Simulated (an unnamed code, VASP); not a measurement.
## Two plane-wave programs on Be16C

```
Be C
1.0
    -2.29000   -3.96640    0.00000
     3.43500   -1.98320    0.00000
     0.00000    0.00000    7.17686
Be C
16 1
Cartesian
  0.0814 -3.9130 0.0528
  0.0095 -2.6535 1.8369
  -0.0040 -3.9313 3.5378
  -0.1100 -2.5793 5.3220
  -1.0351 -2.0474 0.0574
  2.2943 -2.6861 1.8422
  -1.1543 -1.9820 3.5422
  2.2082 -2.6993 5.3247
  1.1380 -2.0838 0.0533
  1.1494 -0.6679 1.8397
  1.1103 -2.0022 3.5386
  1.1888 -0.6829 5.2366
  -0.0401 0.0221 0.1476
  1.1802 -4.6159 1.8429
  -0.0040 -0.0022 3.5417
  1.1531 -4.5248 5.3258
  2.2932 -1.3246 -0.8987
```

Alike in both runs: functional LDA; k mesh 5 × 6 × 4; occupations gaussian, width 0.1 eV; no spin polarisation.

The unnamed code relaxed the structure, and its values are those at the end. VASP's run is a single point on that final structure, the one shown.

|  | VASP | unnamed code |
| --- | --- | --- |
| version | VASP 6.6.1 | unnamed code |
| potentials or method | VASP PAW LDA potentials, release 64 (Be, C) | scalar-relativistic, plane waves, PAW |
| plane-wave cutoff (eV) | 520 | 420 |
| valence electrons in the cell | 36 | 36 |

|  | VASP | unnamed code | unnamed code less VASP |
| --- | --- | --- | --- |
| rms of the force components (eV/Å) | 0.009 | 0.009 | -0.0002 |

LDA's correlation is that of Perdew and Zunger in VASP and of Perdew and Wang (1992) in the unnamed code.

Cost of the runs:

|  | unnamed code | VASP |
| --- | --- | --- |
| wall time | 24 s | not given |
| run on | 2 threads | 1 core |
| processor | Intel Xeon Platinum 8375C (Ice Lake) | Intel Xeon 6975P-C (Granite Rapids) |
| launch command | `dft run input.yaml --threads 2 --pin off --max-ram 5120MiB --backend cpu --events-out ev --progress --plain --runs-dir out` | `mpirun -np 1 vasp_std > vasp.out` |

Each time is that of a single run on a host shared with other jobs, which can slow it. The unnamed code's time covers its whole relaxation, of 5 steps. The unnamed code was a development build.
